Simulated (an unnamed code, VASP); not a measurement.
One calculation of MgSe, two programs

The input INCAR:

```
PREC     = Accurate       # precision mode
ENCUT    = 600            # plane-wave cutoff, eV
EDIFF    = 1E-6           # SCF threshold, eV
ISMEAR   = 0              # smearing method
SIGMA    = 0.02           # smearing width, eV
LREAL    = False          # projectors in reciprocal space
LASPH    = True           # aspherical terms in the spheres
NELM     = 120            # most SCF steps
ALGO     = Normal         # electronic algorithm
ISIF     = 2              # what is computed and relaxed
LWAVE    = False          # write WAVECAR
LCHARG   = False          # write CHGCAR
GGA      = PS             # functional
NBANDS   = 11             # bands
GGA_COMPAT= False
```

File KPOINTS:

```
Automatic mesh
0
Gamma
  8 8 8
```

The input POSCAR:

```
MgSe
1.0
    0.0000000000      2.9684320562      2.9684320562
    2.9684320562      0.0000000000      2.9684320562
    2.9684320562      2.9684320562      0.0000000000
Mg Se
1 1
Direct
    0.0000000000      0.0000000000      0.0000000000
    0.2500000000      0.2500000000      0.2500000000
```

Input for the unnamed code:

```yaml
crystal:
  lattice:
    - [0.0, 2.9684320562, 2.9684320562]
    - [2.9684320562, 0.0, 2.9684320562]
    - [2.9684320562, 2.9684320562, 0.0]
  atoms:
    - { symbol: Mg, position: [0.0, 0.0, 0.0] }
    - { symbol: Se, position: [0.25, 0.25, 0.25] }
basis:
  ecutwfc: 420
kpoints:
  mp_grid: { grid: [8, 8, 8] }
  band_path:
    path:
      - [[0.0, 0.0, 0.0], [-0.5, -0.5, 0.0], [-0.375, -0.375, 0.25]]
      - [[-0.375, 0.0, 0.375], [0.0, 0.0, 0.0], [0.0, 0.0, 0.5], [-0.5, -0.25, 0.25], [-0.5, -0.5, 0.0]]
    npoints: 10
hamiltonian:
  xc: pbesol
  pseudopotentials: { kind: paw, paw: { folder: soft_1 } }
scf:
  occupations: { method: gaussian, width: 0.02 }
  n_extra_bands: 7
output:
  forces: true
  stress: true
  eigenvalues: true
```

Alike in both runs: task single point; functional PBEsol; k mesh 8 × 8 × 8; occupations gaussian, width 0.02 eV; no spin polarisation.

```csv
,VASP,unnamed code
version,VASP 6.6.1,unnamed code
potentials or method,"VASP PAW PBE potentials, release 64 (Mg, Se), cutoff 600 eV","scalar-relativistic, plane waves, PAW"
valence electrons in the cell,8,26
```

|  | VASP | unnamed code | unnamed code less VASP |
| --- | --- | --- | --- |
| gap on the k mesh at the Fermi level (eV) | 2.52 | 2.52 | -0.002 |
| least direct gap on the mesh (eV) | 2.52 | 2.52 | -0.002 |
| pressure (GPa) | 0.0 | 0.0 | 0.00 |

VASP's potentials were made for PBE, not for PBEsol, and the unnamed code warns of the same on its side. The functional is the same, so the differences come from potentials, cutoffs and numerics. VASP's potentials hold 8 valence electrons a cell and the unnamed code's 26, so a difference there can come from the potentials and not from the codes.

How long it took:

- unnamed code: 1.4 s of wall time on 6 threads of an Arm Neoverse V1, started by `dft run input.yaml --threads 6 --pin off --max-ram 17408MiB --backend cpu --events-out ev --progress --plain --runs-dir out`.

Each time is that of a single run on a shared host, so it is rough. A run may also have computed things that aren't shown. The unnamed code was a development build. These times show the scale of the cost.
